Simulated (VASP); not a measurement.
# Be2CdTe3 (Cmmm) in VASP: further runs, part 2 of 2

VASP 6.6.1. Earlier steps stand in the parts before.

### Step 3. Single point, PBE

This run uses another cell than the first one, of 24.66 Å³/atom.

The input, INCAR:

```
PREC = Accurate
ENCUT = 600
EDIFF = 1E-6
ISMEAR = 0
SIGMA = 0.2
LREAL = False
LASPH = True
NELM = 120
ALGO = Normal
ISIF = 2
LWAVE = False
LCHARG = False
GGA = PE
NBANDS = 26
GGA_COMPAT = False
```

The input, KPOINTS:

```
Automatic mesh
0
Gamma
  3 3 4
```

The input, POSCAR:

```
Be2CdTe3
1.0
    2.7035535228     -5.2211618314      0.0000000000
    2.7035535228      5.2211618314      0.0000000000
    0.0000000000      0.0000000000      5.2406927137
Be Cd Te
2 1 3
Direct
    0.5000000000      0.0000000000      0.5000000000
    0.0000000000      0.5000000000      0.5000000000
    0.0000000000      0.0000000000      0.0000000000
    0.7146390576      0.2853609424      0.0000000000
    0.2853609424      0.7146390576      0.0000000000
    0.5000000000      0.5000000000      0.5000000000
```

Potentials or basis: VASP PAW PBE potentials, release 64 (Be, Cd, Te).

Run with:

```bash
cat potpaw_PBE.64/Be/POTCAR potpaw_PBE.64/Cd/POTCAR potpaw_PBE.64/Te/POTCAR > POTCAR
mpirun -np 1 vasp_std > vasp.out
```

OUTCAR:

```text
PREC = Accurate
   ENCUT = 600
   EDIFF = 1E-6
   ISMEAR = 0
   LREAL = False
   LASPH = True
   NELM = 120
   ISIF = 2
   GGA = PE

 ion  position               nearest neighbor table
   1  0.500  0.000  0.500-   6 2.94   6 2.94   4 2.97   4 2.97   5 2.97   5 2.97
   2  0.000  0.500  0.500-   6 2.94   6 2.94   4 2.97   4 2.97   5 2.97   5 2.97
   3  0.000  0.000  0.000-   4 2.98   5 2.98   4 3.51   5 3.51   4 3.51   5 3.51
   4  0.715  0.285  0.000-   5 2.80   5 2.80   2 2.97   1 2.97   2 2.97   1 2.97   3 2.98   6 3.45
                             6 3.45   3 3.51   3 3.51
   5  0.285  0.715  0.000-   4 2.80   4 2.80   2 2.97   1 2.97   2 2.97   1 2.97   3 2.98   6 3.45
                             6 3.45   3 3.51   3 3.51
   6  0.500  0.500  0.500-   1 2.94   2 2.94   1 2.94   2 2.94   4 3.45   5 3.45   4 3.45   5 3.45

  LATTYP: Found a base centered orthorhombic cell.
 ALAT       =     5.4071070456
 B/A-ratio  =     1.9312219223
 C/A-ratio  =     0.9692230373

  Lattice vectors:

 A1 = (   2.7035535228,  -5.2211618314,   0.0000000000)
 A2 = (   2.7035535228,   5.2211618314,   0.0000000000)
 A3 = (   0.0000000000,   0.0000000000,   5.2406927137)

Analysis of symmetry for initial positions (statically):
=====================================================================
 Subroutine PRICEL returns:
 Original cell was already a primitive cell.

 Routine SETGRP: Setting up the symmetry group for a
 base centered orthorhombic supercell.

 Subroutine GETGRP returns: Found  8 space group operations
 (whereof  8 operations were pure point group operations)
 out of a pool of  8 trial point group operations.

The static configuration has the point symmetry D_2h.

Analysis of symmetry for dynamics (positions and initial velocities):
=====================================================================
 Subroutine PRICEL returns:
 Original cell was already a primitive cell.

 Routine SETGRP: Setting up the symmetry group for a
 base centered orthorhombic supercell.

 Subroutine GETGRP returns: Found  8 space group operations
 (whereof  8 operations were pure point group operations)
 out of a pool of  8 trial point group operations.

The dynamic configuration has the point symmetry D_2h.

 Subroutine INISYM returns: Found  8 space group operations
 (whereof  8 operations are pure point group operations),
 and found     1 'primitive' translations

----------------------------------------------------------------------------------------

                                     Primitive cell

  volume of cell :     147.9520

  direct lattice vectors                    reciprocal lattice vectors
     2.703553523 -5.221161831  0.000000000     0.184941780 -0.095764126  0.000000000
     2.703553523  5.221161831  0.000000000     0.184941780  0.095764126  0.000000000
     0.000000000  0.000000000  5.240692714     0.000000000  0.000000000  0.190814470

  length of vectors
     5.879603092  5.879603092  5.240692714     0.208264807  0.208264807  0.190814470

  position of ions in fractional coordinates (direct lattice)
     0.500000000  0.000000000  0.500000000
     0.000000000  0.500000000  0.500000000
     0.000000000  0.000000000  0.000000000
     0.714639058  0.285360942  0.000000000
     0.285360942  0.714639058  0.000000000
     0.500000000  0.500000000  0.500000000

[... 42 lines left out ...]
  0.333333 -0.000000  0.250000      8.000000
  0.333333  0.333333  0.250000      4.000000
 -0.333333  0.333333  0.250000      4.000000
  0.000000  0.000000  0.500000      1.000000
  0.333333 -0.000000  0.500000      4.000000
  0.333333  0.333333  0.500000      2.000000
 -0.333333  0.333333  0.500000      2.000000
   k-points           NKPTS =     12   k-points in BZ     NKDIM =     12   number of bands    NBANDS=     26
   number of dos      NEDOS =    301   number of ions     NIONS =      6
   total plane-waves  NPLWV =  96768
   dimension x,y,z NGX =    48 NGY =   48 NGZ =   42
   dimension x,y,z NGXF=    96 NGYF=   96 NGZF=   84
   ions per type =               2   1   3
   NGX,Y,Z   is equivalent  to a cutoff of  13.57, 13.57, 13.32 a.u.
   NGXF,Y,Z  is equivalent  to a cutoff of  27.14, 27.14, 26.65 a.u.
 SYSTEM =  unknown system
   PREC   = accura    normal or accurate (medium, high low for compatibility)
   ISTART =      0    job   : 0-new  1-cont  2-samecut
   ICHARG =      2    charge: 1-file 2-atom 10-const
   ISPIN  =      1    spin polarized calculation?
   LNONCOLLINEAR =      F non collinear calculations
   LSORBIT =      F    spin-orbit coupling
   LASPH  =      T    aspherical Exc in radial PAW
   ENCUT  =  600.0 eV  44.10 Ry    6.64 a.u.  11.74 11.74 10.47*2*pi/ulx,y,z
   NELM   =    120;   NELMIN=  2; NELMDL= -5     # of ELM steps
   EDIFF  = 0.1E-05   stopping-criterion for ELM
   LREAL  =      F    real-space projection
   EDIFFG = 0.1E-04   stopping-criterion for IOM
   NSW    =      0    number of steps for IOM
   IBRION =     -1    ionic relax: 0-MD 1-quasi-New 2-CG
   NFREE  =      0    steps in history (QN), initial steepest desc. (CG)
   ISIF   =      2    stress and relaxation
   ISYM   =      2    0-nonsym 1-usesym 2-fastsym
   POTIM  = 0.5000    time-step for ionic-motion
   TEBEG  =    0.0;   TEEND  =   0.0 temperature during run
   PSTRESS=    0.0 pullay stress
   NELECT =      34.0000    total number of electrons
   NUPDOWN=      -1.0000    fix difference up-down
   EMIN   =  10.00;   EMAX   =-10.00  energy-range for DOS
   EFERMI =   0.00;   METHOD = LEGACY
   ISMEAR =     0;   SIGMA  =   0.20  broadening in eV -4-tet -1-fermi 0-gaus
   EFERMI_NEDOS =   21; number of points for ismear=-14 and -15
   IALGO  =     38    algorithm
   IMIX   =      4    mixing-type and parameters
     AMIX     =   0.40;   BMIX     =  1.00
     AMIX_MAG =   1.60;   BMIX_MAG =  1.00
  volume/ion in A,a.u.               =      24.66       166.40
  Fermi-wavevector in a.u.,A,eV,Ry     =   1.002754  1.894929 13.680857  1.005515
  Thomas-Fermi vector in A             =   2.135261
   LORBIT       =      0    0 simple, 1 ext, 2 COOP (PROOUT), +10 PAW based schemes
   GGA     = PE    functional components
   LHFCALC =     F    Hartree Fock is set to
   AEXX    =    0.0000 exact exchange contribution
   IVDW    =     0    specifies the selected vdW correction
   LEPSILON=     F    determine dielectric tensor
   LRPA    =     F    only Hartree local field effects (RPA)
 non-spin polarized calculation
 Gauss-broadening in eV      SIGMA  =   0.20
  energy-cutoff  :      600.00
  volume of cell :      147.95
 maximum number of plane-waves:      4944
   NGX = 23   NGY = 23   NGZ = 21

 number of electron      34.0000003 magnetization

 Free energy of the ion-electron system (eV)
  ---------------------------------------------------
  ext. energy  EPLUGINS =         0.00000000
  ---------------------------------------------------
  free energy    TOTEN  =       -14.03297843 eV

  energy without entropy =      -13.98926358  energy(sigma->0) =      -14.01112100

 E-fermi :   5.7337     XC(G=0):  -9.4451

 val. band max:        5.7028691499   @ k =   0.0000   0.0000   0.5000
 cond. band min:       5.7845569297   @ k =   0.3333   0.3333   0.2500
 fundamental gap:      0.0816877798
 Fermi energy:         5.7337182979

 k-point     1 :       0.0000    0.0000    0.0000
  band No.  band energies     occupation
      1      -8.6608      2.00000
      2      -5.3372      2.00000
      3      -4.6074      2.00000
      4      -3.2987      2.00000
      5      -3.1141      2.00000
      6      -3.0644      2.00000
[... 337 lines left out ...]
     25       9.3956      0.00000
     26       9.6284      0.00000

------------------------ aborting loop because EDIFF is reached ----------------------------------------

  FORCE on cell =-STRESS in cart. coord.  units (eV):
  Direction    XX          YY          ZZ          XY          YZ          ZX
  --------------------------------------------------------------------------------------
  -------------------------------------------------------------------------------------
  Total        0.1274623      0.7300210     -0.1592020      0.0000000      0.0000000      0.0000000
  in kB        1.3802936      7.9054234     -1.7240043      0.0000000      0.0000000      0.0000000
  external PRESSURE =       2.5205709 kB  Pullay stress =       0.0000000 kB

 VOLUME and BASIS-vectors are now :
 -----------------------------------------------------------------------------
  energy-cutoff  :      600.00
  volume of cell :      147.95
      direct lattice vectors                 reciprocal lattice vectors
     2.703553523 -5.221161831  0.000000000     0.184941780 -0.095764126  0.000000000
     2.703553523  5.221161831  0.000000000     0.184941780  0.095764126  0.000000000
     0.000000000  0.000000000  5.240692714     0.000000000  0.000000000  0.190814470

 POSITION                                       TOTAL-FORCE (eV/Angst)
 -----------------------------------------------------------------------------------
      1.35178     -2.61058      2.62035         0.000000      0.000000     -0.000000
      1.35178      2.61058      2.62035         0.000000      0.000000     -0.000000
      0.00000      0.00000      0.00000         0.000000      0.000000     -0.000000
      2.70355     -2.24133      0.00000         0.000000      0.004386      0.000000
      2.70355      2.24133      0.00000         0.000000     -0.004386     -0.000000
      2.70355      0.00000      2.62035        -0.000000      0.000000     -0.000000
 -----------------------------------------------------------------------------------
    total drift:                               -0.000000     -0.000000      0.000000

  FREE ENERGIE OF THE ION-ELECTRON SYSTEM (eV)
  ---------------------------------------------------
  free  energy   TOTEN  =       -14.0329784285 eV

  energy  without entropy=      -13.9892635783  energy(sigma->0) =      -14.01112100
```

OSZICAR:

```text
N       E                     dE             d eps       ncg     rms          rms(c)
DAV:   1     0.177187682845E+03    0.17719E+03   -0.15067E+04   624   0.124E+03
DAV:   2    -0.221606034885E+01   -0.17940E+03   -0.16961E+03   756   0.237E+02
DAV:   3    -0.141874106074E+02   -0.11971E+02   -0.11788E+02   782   0.620E+01
DAV:   4    -0.144083687586E+02   -0.22096E+00   -0.22031E+00   746   0.834E+00
DAV:   5    -0.144135450794E+02   -0.51763E-02   -0.51748E-02   852   0.131E+00    0.153E+01
DAV:   6    -0.140436141670E+02    0.36993E+00   -0.94925E-01   730   0.596E+00    0.962E+00
DAV:   7    -0.140373153877E+02    0.62988E-02   -0.23267E-01   766   0.220E+00    0.279E+00
DAV:   8    -0.140330104121E+02    0.43050E-02   -0.31837E-02   738   0.107E+00    0.698E-01
DAV:   9    -0.140330446871E+02   -0.34275E-04   -0.33699E-03   708   0.452E-01    0.169E-01
DAV:  10    -0.140329796028E+02    0.65084E-04   -0.38838E-04   724   0.120E-01    0.684E-02
DAV:  11    -0.140329803715E+02   -0.76866E-06   -0.42545E-05   730   0.377E-02    0.260E-02
DAV:  12    -0.140329792801E+02    0.10914E-05   -0.55081E-06   706   0.133E-02    0.102E-02
DAV:  13    -0.140329782288E+02    0.10512E-05   -0.11944E-06   484   0.601E-03    0.536E-03
DAV:  14    -0.140329784285E+02   -0.19962E-06   -0.11307E-07   360   0.224E-03
   1 F= -.14032978E+02 E0= -.14011121E+02  d E =-.437149E-01
```

Run time: 64 s. Hardware: 1 thread of Intel Xeon (Emerald Rapids), shared host; peak memory 0.32 GiB.

What came out:

- Free energy: -14.0330 eV
- Pressure: 0.3 GPa
- Largest force: 0.004 eV/Å
- Band gap on the k mesh: zero (bands 17 and 18 overlap by 2.11 eV)

Forces in eV/Å, atoms in the order of the input:
```
Be   0.000  0.000  0.000
Be   0.000  0.000  0.000
Cd   0.000  0.000  0.000
Te   0.000  0.004  0.000
Te   0.000 -0.004  0.000
Te   0.000  0.000  0.000
```

Stress tensor (GPa, compression positive):
```
 0.14  0.00  0.00
 0.00  0.79  0.00
 0.00  0.00 -0.17
```

Levels at points of the mesh, in eV from the Fermi level:
| k point | band 14 | band 15 | band 16 | band 17 | band 18 | band 19 | band 20 | band 21 |
| --- | --- | --- | --- | --- | --- | --- | --- | --- |
| (0.00, 0.00, 0.00) | -2.91 | -2.44 | -1.76 | -1.32 | -1.28 | 0.32 | 1.05 | 1.09 |
| (0.00, 0.00, 0.50) | -2.47 | -2.22 | -1.67 | -0.81 | -0.03 | 0.65 | 0.79 | 1.81 |

Caveat: the k points lie up to 0.44 Å⁻¹ apart, too coarse for converged energies and pressures of a metal; spin-orbit coupling is left out, which moves the levels of the heavy elements.

The gap in the log of VASP goes by the Fermi energy; the results here count the filled bands.